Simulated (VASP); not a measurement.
# GaGe3 (Fm-3m) in VASP: vibrations by perturbation theory with PBEsol

Aim: the vibrations by perturbation theory of GaGe3 with PBEsol.

Program: VASP 6.6.1. These are calculated values, not measurements. Logs are shortened: lines on timing, memory, paths and dates and some standing lists are left out, and cuts for length are marked.

## (1) The cell of the first run

It takes space group Fm-3m (No. 225, cubic). The conventional cell has a = 6.774 Å, b = 6.774 Å, c = 6.774 Å, α = 90.00°, β = 90.00°, γ = 90.00°. Within 3.9 Å of Ge (site symmetry m-3m) lie 8 Ge at 2.93 Å and 6 Ga at 3.39 Å. Within 3.9 Å of Ge (site symmetry -43m) lie 10 Ge at 2.93 to 3.39 Å and 4 Ga at 2.93 Å. Ga (site symmetry m-3m) has 14 Ge at 2.93 to 3.39 Å within 3.9 Å.

## (2) Vibrations by perturbation theory, PBEsol

Input file INCAR:

```
PREC     = Accurate       # precision mode
ENCUT    = 500            # plane-wave cutoff, eV
EDIFF    = 1E-8           # SCF threshold, eV
ISMEAR   = -1             # smearing method
SIGMA    = 0.05           # smearing width, eV
LREAL    = F              # projectors in reciprocal space
LASPH    = T              # aspherical terms in the spheres
NELM     = 120            # most SCF steps
ALGO     = Normal         # electronic algorithm
ISIF     = 2              # what is computed and relaxed
LWAVE    = F              # write WAVECAR
LCHARG   = F              # write CHGCAR
GGA      = PS             # functional
IBRION   = 8              # ionic algorithm
NSW      = 1              # ionic steps
GGA_COMPAT= F
```

Input file KPOINTS:

```
regular mesh
0
Gamma
  6 6 6
```

Input file POSCAR:

```
GaGe3
1.0
    0.0000000000      3.3871670000      3.3871670000
    3.3871670000      0.0000000000      3.3871670000
    3.3871670000      3.3871670000      0.0000000000
Ge Ga
3 1
Direct
    0.5000000000      0.5000000000      0.5000000000
    0.7500000000      0.7500000000      0.7500000000
    0.2500000000      0.2500000000      0.2500000000
    0.0000000000      0.0000000000      0.0000000000
```

Potentials or basis: VASP PAW PBE potentials, release 64 (Ge_d, Ga_d).

The run is started by

```console
$ cat potpaw_PBE.64/Ge_d/POTCAR potpaw_PBE.64/Ga_d/POTCAR > POTCAR
$ mpirun -np 1 vasp_std > vasp.out
```

OUTCAR:

```text
PREC = Accurate
   ENCUT = 500
   EDIFF = 1E-8
   ISMEAR = -1
   LREAL = F
   LASPH = T
   NELM = 120
   ISIF = 2
   GGA = PS
   IBRION = 8
   NSW = 1

 ion  position               nearest neighbor table
   1  0.500  0.500  0.500-
   2  0.750  0.750  0.750-
   3  0.250  0.250  0.250-
   4  0.000  0.000  0.000-

  LATTYP: Found a face centered cubic cell.
 ALAT       =     6.7743340000

  Lattice vectors:

 A1 = (   0.0000000000,   3.3871670000,   3.3871670000)
 A2 = (   3.3871670000,   0.0000000000,   3.3871670000)
 A3 = (   3.3871670000,   3.3871670000,   0.0000000000)

Analysis of symmetry for initial positions (statically):
=====================================================================
 Subroutine PRICEL returns:
 Original cell was already a primitive cell.

 Routine SETGRP: Setting up the symmetry group for a
 face centered cubic supercell.

 Subroutine GETGRP returns: Found 48 space group operations
 (whereof 48 operations were pure point group operations)
 out of a pool of 48 trial point group operations.

The static configuration has the point symmetry O_h .

Analysis of symmetry for dynamics (positions and initial velocities):
=====================================================================
 Subroutine PRICEL returns:
 Original cell was already a primitive cell.

 Routine SETGRP: Setting up the symmetry group for a
 face centered cubic supercell.

 Subroutine GETGRP returns: Found 48 space group operations
 (whereof 48 operations were pure point group operations)
 out of a pool of 48 trial point group operations.

The dynamic configuration has the point symmetry O_h .

 Subroutine INISYM returns: Found 48 space group operations
 (whereof 48 operations are pure point group operations),
 and found     1 'primitive' translations

----------------------------------------------------------------------------------------

                                     Primitive cell

  volume of cell :      77.7213

  direct lattice vectors                    reciprocal lattice vectors
     0.000000000  3.387167000  3.387167000    -0.147615987  0.147615987  0.147615987
     3.387167000  0.000000000  3.387167000     0.147615987 -0.147615987  0.147615987
     3.387167000  3.387167000  0.000000000     0.147615987  0.147615987 -0.147615987

  length of vectors
     4.790177509  4.790177509  4.790177509     0.255678390  0.255678390  0.255678390

  position of ions in fractional coordinates (direct lattice)
     0.500000000  0.500000000  0.500000000
     0.750000000  0.750000000  0.750000000
     0.250000000  0.250000000  0.250000000
     0.000000000  0.000000000  0.000000000

  ion indices of the primitive-cell ions
   primitive index   ion index
                 1           1
                 2           2
                 3           3
                 4           4

----------------------------------------------------------------------------------------

 KPOINTS: regular mesh

Automatic generation of k-mesh.
 Grid dimensions read from file:
 generate k-points for:    6    6    6

 Generating k-lattice:

  Cartesian coordinates                     Fractional coordinates (reciprocal lattice)
    -0.024602665  0.024602665  0.024602665     0.166666667  0.000000000  0.000000000
     0.024602665 -0.024602665  0.024602665     0.000000000  0.166666667  0.000000000
     0.024602665  0.024602665 -0.024602665     0.000000000  0.000000000  0.166666667

  Length of vectors
     0.042613065  0.042613065  0.042613065

  Shift w.r.t. Gamma in fractional coordinates (k-lattice)
     0.000000000  0.000000000  0.000000000

[... 53 lines left out ...]
   NUPDOWN=      -1.0000    fix difference up-down
   EMIN   =  10.00;   EMAX   =-10.00  energy-range for DOS
   EFERMI =   0.00;   METHOD = LEGACY
   ISMEAR =    -1;   SIGMA  =   0.05  broadening in eV -4-tet -1-fermi 0-gaus
   EFERMI_NEDOS =   21; number of points for ismear=-14 and -15
   IALGO  =     38    algorithm
   IMIX   =      4    mixing-type and parameters
     AMIX     =   0.40;   BMIX     =  1.00
     AMIX_MAG =   1.60;   BMIX_MAG =  1.00
  volume/ion in A,a.u.               =      19.43       131.12
  Fermi-wavevector in a.u.,A,eV,Ry     =   1.458867  2.756859 28.957195  2.128294
  Thomas-Fermi vector in A             =   2.575501
   LORBIT       =      0    0 simple, 1 ext, 2 COOP (PROOUT), +10 PAW based schemes
   GGA     = PS    functional components
   LHFCALC =     F    Hartree Fock is set to
   AEXX    =    0.0000 exact exchange contribution
   IVDW    =     0    specifies the selected vdW correction
   LEPSILON=     F    determine dielectric tensor
   LRPA    =     F    only Hartree local field effects (RPA)
 non-spin polarized calculation
  energy-cutoff  :      500.00
  volume of cell :       77.72
 maximum number of plane-waves:      1994
   NGX = 17   NGY = 17   NGZ = 17

--------------------------------------- Ionic step        1  -------------------------------------------

 number of electron      55.0000038 magnetization

 Free energy of the ion-electron system (eV)
  ---------------------------------------------------
  ext. energy  EPLUGINS =         0.00000000
  ---------------------------------------------------
  free energy    TOTEN  =       -17.10184541 eV

  energy without entropy =      -17.09045843  energy(sigma->0) =      -17.09615192

 E-fermi :   5.9270     XC(G=0): -11.2202

 val. band max:        5.8531980680   @ k =   0.1667   0.1667   0.0000
 cond. band min:       6.0610745675   @ k =   0.3333   0.1667   0.0000
 fundamental gap:      0.2078764994
 Fermi energy:         5.9269728981

 k-point     1 :       0.0000    0.0000    0.0000
  band No.  band energies     occupation
      1     -18.6037      2.00000
      2     -18.6037      2.00000
      3     -18.5890      2.00000
      4     -18.5890      2.00000
      5     -18.5890      2.00000
      6     -18.5861      2.00000
[... 565 lines left out ...]
     32      10.3966      0.00000
     33      11.4106      0.00000

------------------------ aborting loop because EDIFF is reached ----------------------------------------

  FORCE on cell =-STRESS in cart. coord.  units (eV):
  Direction    XX          YY          ZZ          XY          YZ          ZX
  --------------------------------------------------------------------------------------
  -------------------------------------------------------------------------------------
  Total       -1.4561987     -1.4561987     -1.4561987      0.0000000      0.0000000     -0.0000000
  in kB      -30.0186656    -30.0186656    -30.0186656      0.0000000      0.0000000     -0.0000000
  external PRESSURE =     -30.0186656 kB  Pullay stress =       0.0000000 kB

 VOLUME and BASIS-vectors are now :
 -----------------------------------------------------------------------------
  energy-cutoff  :      500.00
  volume of cell :       77.72
      direct lattice vectors                 reciprocal lattice vectors
     0.000000000  3.387167000  3.387167000    -0.147615987  0.147615987  0.147615987
     3.387167000  0.000000000  3.387167000     0.147615987 -0.147615987  0.147615987
     3.387167000  3.387167000  0.000000000     0.147615987  0.147615987 -0.147615987

 POSITION                                       TOTAL-FORCE (eV/Angst)
 -----------------------------------------------------------------------------------
      3.38717      3.38717      3.38717         0.000000      0.000000     -0.000000
      5.08075      5.08075      5.08075         0.000000      0.000000      0.000000
      1.69358      1.69358      1.69358        -0.000000     -0.000000     -0.000000
      0.00000      0.00000      0.00000         0.000000      0.000000     -0.000000
 -----------------------------------------------------------------------------------
    total drift:                                0.000000      0.000000      0.000000

  FREE ENERGIE OF THE ION-ELECTRON SYSTEM (eV)
  ---------------------------------------------------
  free  energy   TOTEN  =       -17.1018454111 eV

  energy  without entropy=      -17.0904584256  energy(sigma->0) =      -17.09615192

[... ionic steps 2 to 12 ...]

--------------------------------------- Ionic step       13  -------------------------------------------

 Free energy of the ion-electron system (eV)
  ---------------------------------------------------
  ---------------------------------------------------
  free energy    TOTEN  =        -0.16621350 eV

  energy without entropy =       -0.16621350

------------------------ aborting loop because EDIFF is reached ----------------------------------------

 INTERNAL STRAIN TENSOR  FOR ION    4  DIRECTION 1   (eV/Angst):
 -----------------------------------------------------------------------------
     0.07798 -0.00000  0.00000
     0.00000 -0.03352  0.00000
    -0.00000  0.00000 -0.03352

 INTERNAL STRAIN TENSOR FOR ION    4 for displacements in x,y,z  (eV/Angst):
          X           Y           Z          XY          YZ          ZX
  --------------------------------------------------------------------------------
  x     0.00000     0.00000     0.00000     0.00000     0.00000     0.00000
  y     0.00000     0.00000     0.00000     0.00000     0.00000     0.00000
  z     0.00000     0.00000     0.00000     0.00000     0.00000     0.00000

 SECOND DERIVATIVES (NOT SYMMETRIZED)
 ------------------------------------
               1X          1Y          1Z          2X          2Y          2Z          3X          3Y          3Z          4X          4Y          4Z
  1X    -0.323357    0.000000    0.000000    0.349400    0.000000    0.000000    0.349400    0.000000    0.000000   -0.375443    0.000000    0.000000
  1Y     0.000000   -0.323357    0.000000    0.000000    0.349400    0.000000    0.000000    0.349400    0.000000    0.000000   -0.375443    0.000000
  1Z     0.000000    0.000000   -0.323357    0.000000    0.000000    0.349400    0.000000    0.000000    0.349400    0.000000    0.000000   -0.375443
  2X     0.362788    0.000000   -0.000000   -0.247278    0.000000    0.000000   -0.842540    0.000000    0.000000    0.727030    0.000000    0.000000
  2Y     0.000000    0.362788    0.000000    0.000000   -0.247278    0.000000    0.000000   -0.842540    0.000000    0.000000    0.727030    0.000000
  2Z    -0.000000    0.000000    0.362788    0.000000    0.000000   -0.247278    0.000000    0.000000   -0.842540    0.000000    0.000000    0.727030
  3X     0.362788    0.000000   -0.000000   -0.842540    0.000000    0.000000   -0.247278    0.000000    0.000000    0.727030    0.000000    0.000000
  3Y     0.000000    0.362788    0.000000    0.000000   -0.842540    0.000000    0.000000   -0.247278    0.000000    0.000000    0.727030    0.000000
  3Z    -0.000000    0.000000    0.362788    0.000000    0.000000   -0.842540    0.000000    0.000000   -0.247278    0.000000    0.000000    0.727030
  4X    -0.391769    0.000000    0.000000    0.717149    0.000000    0.000000    0.717149    0.000000    0.000000   -1.042529    0.000000    0.000000
  4Y     0.000000   -0.391769    0.000000    0.000000    0.717149    0.000000    0.000000    0.717149    0.000000    0.000000   -1.042529    0.000000
  4Z     0.000000    0.000000   -0.391769    0.000000    0.000000    0.717149    0.000000    0.000000    0.717149    0.000000    0.000000   -1.042529

 Eigenvectors and eigenvalues of the dynamical matrix
 ----------------------------------------------------

   1 f  =    2.800366 THz    17.595218 2PiTHz   93.410153 cm-1    11.581378 meV
             X         Y         Z           dx          dy          dz
      3.387167  3.387167  3.387167    -0.000000    0.000000    0.301207
      5.080750  5.080750  5.080750     0.000000   -0.000000   -0.482403
      1.693583  1.693583  1.693583     0.000000   -0.000000   -0.482403
      0.000000  0.000000  0.000000    -0.000000    0.000000    0.666219
[... 71 lines left out ...]
  12 f/i=    1.415489 THz     8.893780 2PiTHz   47.215631 cm-1     5.853989 meV
             X         Y         Z           dx          dy          dz
      3.387167  3.387167  3.387167    -0.000000   -0.000000    0.000000
      5.080750  5.080750  5.080750     0.257751    0.257976   -0.605816
      1.693583  1.693583  1.693583    -0.257751   -0.257976    0.605816
      0.000000  0.000000  0.000000     0.000000   -0.000000    0.000000

--------------------------------------------------------------------------------------------------------

 ELASTIC MODULI CONTR FROM IONIC RELAXATION (kBar)
 Direction    XX          YY          ZZ          XY          YZ          ZX
 --------------------------------------------------------------------------------
 XX           0.0000      0.0000     -0.0000      0.0000     -0.0000     -0.0000
 YY          -0.0000     -0.0000     -0.0000      0.0000      0.0000      0.0000
 ZZ           0.0000     -0.0000      0.0000     -0.0000      0.0000     -0.0000
 XY           0.0000      0.0000      0.0000     -0.0000      0.0000     -0.0000
 YZ           0.0000      0.0000      0.0000      0.0000     -0.0000      0.0000
 ZX          -0.0000     -0.0000     -0.0000      0.0000      0.0000      0.0000
 --------------------------------------------------------------------------------
```

It took 23 min on 1 thread of AMD EPYC 9755, shared host; peak memory 0.36 GiB.

What came out:

| Quantity | Value |
| --- | --- |
| Highest phonon frequency at Γ | 93 cm⁻¹ |
| Most unstable mode | 47i cm⁻¹ |

Phonon frequencies in cm⁻¹ (negative: imaginary):
```
              q point                             frequencies
(0.000, 0.000, 0.000)  -47 -47 -47 -1 -1 -1 25 25 25 93 93 93
```

Caveat: the cell stands under pressure or tension, which shifts response properties; some modes are imaginary; the PAW data sets were made with another functional, which shifts forces and pressure a little.
